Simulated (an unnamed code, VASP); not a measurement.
## ZnO: VASP beside the unnamed code

File INCAR:

```
SYSTEM = ZnO
ALGO = Normal
EDIFF = 1E-6
EDIFFG = -0.002
ENCUT = 600
IBRION = 2
ISIF = 3
ISMEAR = 0
LASPH = .TRUE.
LCHARG = .FALSE.
LREAL = .FALSE.
LWAVE = .FALSE.
NELM = 100
NSW = 100
PREC = Accurate
SIGMA = 0.02
```

File KPOINTS:

```
k-points
0
G
  15 15 8
  0 0 0
```

File POSCAR:

```
ZnO
1.0
    3.2494000000      0.0000000000      0.0000000000
   -1.6247000000      2.8140629500      0.0000000000
    0.0000000000      0.0000000000      5.2038000000
Zn O
2 2
Direct
    0.3333333300      0.6666666700      0.0000000000
    0.6666666700      0.3333333300      0.5000000000
    0.3333333300      0.6666666700      0.3830000000
    0.6666666700      0.3333333300      0.8830000000
```

Input for the unnamed code:

```yaml
crystal:
  lattice:
    - [3.2494, 0.0, 0.0]
    - [-1.6247, 2.81406295, 0.0]
    - [0.0, 0.0, 5.2038]
  atoms:
    - { symbol: Zn, position: [0.33333333, 0.66666667, 0.0] }
    - { symbol: Zn, position: [0.66666667, 0.33333333, 0.5] }
    - { symbol: O, position: [0.33333333, 0.66666667, 0.383] }
    - { symbol: O, position: [0.66666667, 0.33333333, 0.883] }
basis:
  ecutwfc: 420
kpoints:
  mp_grid: { grid: [15, 15, 8] }
hamiltonian:
  xc: lda
  pseudopotentials: { kind: paw, paw: { folder: soft_1 } }
scf:
  occupations: { method: gaussian, width: 0.02 }
output:
  forces: true
  stress: true
  eigenvalues: true
  write_density: true
  write_potential: true
  elf: true
  volumetric_format: npy
relax:
  adjacent_minimum: "off"
  f_tol: 0.002
  max_steps: 80
  cell: { stress_tol: 0.02 }
```

Alike in both runs: task relaxation of cell and atoms; functional LDA; k mesh 15 × 15 × 8; occupations gaussian, width 0.02 eV; no spin polarisation.

```csv
,VASP,unnamed code
version,VASP 6.6.1,unnamed code
potentials or method,"VASP PAW LDA potentials, release 64 (Zn, O)","scalar-relativistic, plane waves, PAW"
plane-wave cutoff (eV),600,420
valence electrons in the cell,36,36
```

```csv
,VASP,unnamed code,unnamed code less VASP
"gap on the k mesh at the Fermi level, each at its own relaxed structure (eV)",0.80,0.79,-0.007
relaxed volume (Å³/atom),11.40,11.33,-0.069
relaxed length of the cell vector where the two differ most in proportion (Å),5.163,5.153,-0.0105
```

The unnamed code warns that its potentials were made for another functional, while VASP's fit it. LDA's correlation is that of Perdew and Zunger in VASP and of Perdew and Wang (1992) in the unnamed code.

Run times:

- unnamed code: 45 s of wall time on 4 threads of an Arm Neoverse V1, started by `dft run input.yaml --threads 4 --pin off --max-ram 10240MiB --backend cpu --events-out ev --progress --plain --runs-dir out`.

Each run was timed once on a host shared with other jobs, which can slow it. The unnamed code's time covers its whole relaxation, of 10 steps. The unnamed code was a development build.
